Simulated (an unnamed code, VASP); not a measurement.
**One calculation of Ta, two programs**

INCAR

```
SYSTEM = Ta
ALGO = Normal ; EDIFF = 1E-7
ENCUT = 520 ; GGA = PS
ISIF = 2 ; ISMEAR = 0
LASPH = .TRUE. ; LCHARG = .TRUE.
LELF = .TRUE. ; LREAL = .FALSE.
LVHAR = .TRUE. ; LWAVE = .FALSE.
NBANDS = 12 ; NELM = 100
PREC = Accurate ; SIGMA = 0.15
```

Contents of KPOINTS:

```
k-points
0
G
  20 20 20
  0 0 0
```

The input POSCAR:

```
Ta
1.0
   -1.5852288000      1.5852288000      1.6512800000
    1.5852288000     -1.5852288000      1.6512800000
    1.5852288000      1.5852288000     -1.6512800000
Ta
1
Direct
    0.0000000000      0.0000000000      0.0000000000
```

Input for the unnamed code:

```yaml
crystal:
  lattice:
    - [-1.5852288, 1.5852288, 1.65128]
    - [1.5852288, -1.5852288, 1.65128]
    - [1.5852288, 1.5852288, -1.65128]
  atoms:
    - { symbol: Ta, position: [0.0, 0.0, 0.0] }
basis:
  ecutwfc: 420
kpoints:
  mp_grid: { grid: [20, 20, 20] }
hamiltonian:
  xc: pbesol
scf:
  occupations: { method: gaussian, width: 0.15 }
output:
  forces: true
  stress: true
  eigenvalues: true
```

Change from the starting cell: strain -0.040 along x and y, +0.000 along z, atoms carried along.

Alike in both runs: task single point; functional PBEsol; k mesh 20 × 20 × 20; occupations gaussian, width 0.15 eV; no spin polarisation.

|  | VASP | unnamed code |
| --- | --- | --- |
| version | VASP 6.6.1 | unnamed code |
| potentials or method | VASP PAW PBE potentials, release 64 (Ta_pv) | scalar-relativistic, plane waves, PAW |
| plane-wave cutoff (eV) | 520 | 420 |
| valence electrons in the cell | 11 | 13 |

VASP gave:

| Item | Value |
| --- | --- |
| gap on the k mesh at the Fermi level (eV) | none |
| pressure (GPa) | 15.2 |
| traceless stress, the component that is largest in VASP (GPa) | -3.85 |

Problem. What did the unnamed code give for the same quantities?

Solution. gap on the k mesh at the Fermi level (eV): none; pressure (GPa): 14.8; traceless stress, the component that is largest in VASP (GPa): -3.86.

VASP's potentials were made for PBE, not for PBEsol. A gap of «none» marks a metal or a gap that the smearing closes. VASP's potentials hold 11 valence electrons a cell and the unnamed code's 13, so a difference there can come from the potentials and not from the codes.

Neither program's run includes spin-orbit coupling.

Run times:

- unnamed code: 11 s of wall time on 1 thread of an Intel Xeon at 2.5 GHz (Skylake/Cascade Lake), started by `dft run input.yaml --threads 1 --pin off --max-ram 2560MiB --backend cpu --events-out ev --progress --plain --runs-dir out`.

Each time is that of a single run on a shared host, so it is rough. A run may also have computed things that aren't shown. The unnamed code was a development build. These times show the scale of the cost.
